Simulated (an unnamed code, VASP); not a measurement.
BN: VASP beside the unnamed code

File INCAR:

```
ALGO = Normal
EDIFF = 1E-6
EDIFFG = -0.005
ENCUT = 600
IBRION = 2
ISIF = 3
ISMEAR = 0
LASPH = T
LCHARG = F
LREAL = F
LWAVE = F
NELM = 100
NSW = 80
PREC = Accurate
SIGMA = 0.01
```

The input KPOINTS:

```
k-points
0
Gamma
  13 13 4
```

Contents of POSCAR:

```
BN
1.0
    2.5124282000      0.0000000000      0.0000000000
   -1.2562141000      2.1758267000      0.0000000000
    0.0000000000      0.0000000000      7.7072650000
B N
2 2
Direct
    0.3333333300      0.6666666700      0.2500000000
    0.6666666700      0.3333333300      0.7500000000
    0.3333333300      0.6666666700      0.7500000000
    0.6666666700      0.3333333300      0.2500000000
```

Input for the unnamed code:

```yaml
crystal:
  lattice:
    - [2.5124282, 0.0, 0.0]
    - [-1.2562141, 2.1758267, 0.0]
    - [0.0, 0.0, 7.707265]
  atoms:
    - { symbol: B, position: [0.33333333, 0.66666667, 0.25] }
    - { symbol: B, position: [0.66666667, 0.33333333, 0.75] }
    - { symbol: "N", position: [0.33333333, 0.66666667, 0.75] }
    - { symbol: "N", position: [0.66666667, 0.33333333, 0.25] }
basis:
  ecutwfc: 420
  xc_grid: 2
hamiltonian:
  xc: lda
  pseudopotentials: { kind: paw, paw: { folder: soft_1 } }
kpoints:
  mp_grid: { grid: [13, 13, 4] }
scf:
  occupations: { method: fixed }
  max_iter: 100
relax:
  f_tol: 0.005
  max_steps: 60
  cell: {}
output:
  forces: true
  stress: true
checkpoint:
  write: "../cell.run"
  compress: false
  write_wavefunctions: false
  write_every: 100000
```

Alike in both runs: task relaxation of cell and atoms; functional LDA; k mesh 13 × 13 × 4; no spin polarisation.

```csv
,VASP,unnamed code
version,VASP 6.6.1,unnamed code
potentials or method,"VASP PAW LDA potentials, release 64 (B, N), cutoff 600 eV",plane-wave PAW DFT
occupations,"gaussian, width 0.01 eV",fixed
valence electrons in the cell,16,16
```

VASP gave:

* relaxed volume (Å³/atom): 8.65
* relaxed cell length with the largest relative difference (Å): 6.446

What did the unnamed code give for the same quantities?

Relaxed volume (Å³/atom): 8.71; relaxed cell length with the largest relative difference (Å): 6.495.

LDA's correlation is that of Perdew and Zunger in VASP and of Perdew and Wang (1992) in the unnamed code.

Noted on VASP's run: the volume moved by over 15 %.

Cost of the runs:

|  | VASP | unnamed code |
| --- | --- | --- |
| wall time | not given | 6.8 s |
| run on | 1 core | 2 threads |
| processor | Intel Xeon 6975P-C (Granite Rapids) | AMD EPYC 7R13 (Zen 3) |
| launch command | `mpirun -np 1 vasp_std > vasp.out` | `dft run input.yaml --threads 2 --pin off --max-ram 30146MiB --backend cpu --events-out ev --progress --plain --runs-dir out` |

Each run was timed once on a shared host, so it is rough. The unnamed code's time covers its whole relaxation, of 12 steps. The unnamed code was a development build. These times show the scale of the cost.
